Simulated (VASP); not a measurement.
# BaO3 (P4/mmm) in VASP: notebook, part 2 of 2

VASP 6.6.1. The steps go on from the part before.

## 4. Single point, PBE, collinear spin, ferromagnetic start

This run uses another cell than the first one, of 40.62 Å³/atom.

INCAR

```
ALGO = Normal ; EDIFF = 1E-6
ENCUT = 600 ; GGA = PE
GGA_COMPAT = False ; ISIF = 2
ISMEAR = 0 ; ISPIN = 2
LASPH = True ; LCHARG = False
LORBIT = 11 ; LREAL = False
LWAVE = False ; MAGMOM = 0 1 1 1
NBANDS = 26 ; NELM = 200
PREC = Accurate ; SIGMA = 0.1
```

KPOINTS

```
k-points
0
Gamma
  6 6 4
```

POSCAR

```
BaO3
1.0
    5.2451280999      0.0000000000      0.0000000000
    0.0000000000      5.2451280999      0.0000000000
    0.0000000000      0.0000000000      5.9052652716
Ba O
1 3
Direct
    0.0000000000      0.0000000000      0.5000000000
    0.5000000000      0.5000000000      0.0000000000
    0.0000000000      0.0000000000      0.8868090253
    0.0000000000      0.0000000000      0.1131909747
```

Potentials or basis: VASP PAW PBE potentials, release 64 (Ba_sv, O).

The run is started by

```sh
> cat potpaw_PBE.64/Ba_sv/POTCAR potpaw_PBE.64/O/POTCAR > POTCAR
> mpirun -np 1 vasp_std > vasp.out
```

OUTCAR:

```text
EDIFF = 1E-6
   ENCUT = 600
   GGA = PE
   ISIF = 2
   ISMEAR = 0
   ISPIN = 2
   LASPH = True
   LORBIT = 11
   LREAL = False
   NELM = 200
   PREC = Accurate

 ion  position               nearest neighbor table
   1  0.000  0.000  0.500-   3 2.28   4 2.28
   2  0.500  0.500  0.000-
   3  0.000  0.000  0.887-   4 1.34   1 2.28
[... 1623 lines left out ...]
 -----------------------------------------------------------------------------
  energy-cutoff  :      600.00
  volume of cell :      162.46
      direct lattice vectors                 reciprocal lattice vectors
     5.245128100  0.000000000  0.000000000     0.190653113  0.000000000  0.000000000
     0.000000000  5.245128100  0.000000000     0.000000000  0.190653113  0.000000000
     0.000000000  0.000000000  5.905265272     0.000000000  0.000000000  0.169340403

 POSITION                                       TOTAL-FORCE (eV/Angst)
 -----------------------------------------------------------------------------------
      0.00000      0.00000      2.95263         0.000000     -0.000000      0.000000
      2.62256      2.62256      0.00000         0.000000     -0.000000      0.000000
      0.00000      0.00000      5.23684         0.000000      0.000000      0.259583
      0.00000      0.00000      0.66842        -0.000000     -0.000000     -0.259583
 -----------------------------------------------------------------------------------
    total drift:                                0.000000     -0.000000     -0.000000

  FREE ENERGIE OF THE ION-ELECTRON SYSTEM (eV)
  ---------------------------------------------------
  free  energy   TOTEN  =       -17.0256283463 eV

  energy  without entropy=      -16.9796277825  energy(sigma->0) =      -17.00262806

 total charge

# of ion       s       p       d       tot
------------------------------------------
    1        1.985   5.610   0.398   7.993
    2        1.599   3.055   0.000   4.654
    3        1.581   3.368   0.000   4.949
    4        1.581   3.368   0.000   4.949
--------------------------------------------------
tot          6.747  15.400   0.398  22.545

 magnetization (x)

# of ion       s       p       d       tot
------------------------------------------
    1       -0.001   0.004  -0.025  -0.023
    2        0.013   1.109   0.000   1.122
    3        0.003   0.233   0.000   0.236
    4        0.003   0.233   0.000   0.236
--------------------------------------------------
tot          0.018   1.578  -0.025   1.571
```

stdout:

```text
POSCAR found type information on POSCAR BaO
 POSCAR found :  2 types and       4 ions
 scaLAPACK will be used
 LDA part: xc-table for (Slater+PW92), standard interpolation
 POSCAR, INCAR and KPOINTS ok, starting setup
 FFT: planning ... GRIDC
 FFT: planning ... GRID_SOFT
 FFT: planning ... GRID
 WAVECAR not read
 entering main loop
```

Wall time 4.9 min (1 thread of Oxide Virtual Turin-like, shared host); peak memory 0.45 GiB.

Results:

- Free energy: -17.0256 eV
- Pressure: 1.0 GPa
- Largest force: 0.260 eV/Å
- Band gap on the k mesh: zero (filled and empty bands overlap)
- Net moment: 2.00 μB per cell
- Site moments: Ba -0.02; O +1.12, +0.24 (each value once) μB
- Valence electrons inside the program's atomic spheres: Ba 7.99; O 4.65, 4.95 (each value once)

Forces on the atoms (eV/Å):
```
Ba   0.000  0.000  0.000
O    0.000  0.000  0.000
O    0.000  0.000  0.260
O    0.000  0.000 -0.260
```

Levels at points of the mesh, in eV from the Fermi level:
Spin up:
```tsv
k point	band 13	band 14	band 15	band 16	band 17	band 18
(0.00, 0.00, 0.00)	-1.54	-0.91	-0.91	0.76	2.15	3.76
(0.50, 0.00, 0.00)	-1.59	-0.91	-0.90	1.74	3.02	3.20
(0.50, 0.50, 0.00)	-1.52	-0.98	-0.98	2.09	4.17	4.27
(0.00, 0.00, 0.50)	-1.64	-0.33	-0.33	1.18	2.23	3.78
(0.50, 0.00, 0.50)	-1.60	-0.34	-0.32	1.79	3.20	3.59
(0.50, 0.50, 0.50)	-1.58	-0.36	-0.36	2.36	4.02	4.02
```
Spin down:
```tsv
k point	band 11	band 12	band 13	band 14	band 15	band 16
(0.00, 0.00, 0.00)	-0.65	-0.42	-0.42	0.12	0.12	0.83
(0.50, 0.00, 0.00)	-0.82	-0.41	-0.32	-0.10	0.08	1.92
(0.50, 0.50, 0.00)	-0.63	-0.51	-0.51	0.04	0.04	2.13
(0.00, 0.00, 0.50)	-0.84	0.12	0.12	0.25	0.25	1.35
(0.50, 0.00, 0.50)	-0.75	-0.02	0.10	0.25	0.26	1.82
(0.50, 0.50, 0.50)	-0.73	0.05	0.05	0.21	0.21	2.44
```

Caveat: spin-orbit coupling is left out, which moves the levels of the heavy elements.

## 5. Overview

| spin | cell | gap on the mesh (eV) | pressure (GPa) | moment (μB) | largest force (eV/Å) |
| --- | --- | --- | --- | --- | --- |
| off | a = 3.426, b = 3.426, c = 5.295 Å, 4 atoms, atomic positions A | none | 52.7 | - | 27.92 |
| collinear, ferromagnetic start | a = 3.426, b = 3.426, c = 5.295 Å, 4 atoms, atomic positions A | none | 55.7 | 2.11 | 29.17 |
| collinear, ferromagnetic start | a = 5.245, b = 5.245, c = 5.905 Å, 4 atoms, atomic positions B | none | 1.0 | 2.00 | 0.26 |

Alike in all rows: task single point; level PBE; potentials or basis VASP PAW PBE potentials, release 64 (Ba_sv, O); k mesh 6 × 6 × 4; cutoff (eV) 600; smearing gaussian 0.1 eV.

Caveats: spin-orbit coupling is left out, which moves the levels of the heavy elements; the standard files for N, O and F lose accuracy on very short bonds (at least some runs); forces of over 1 eV/Å act on the atoms, so gaps and moduli don't describe the material at rest (at least some runs); the stress differs along the axes, from 14 to 131 GPa (at least some runs); the stress differs along the axes, from 15 to 137 GPa (at least some runs).

Absolute energies hang on the potentials; compare differences alone.
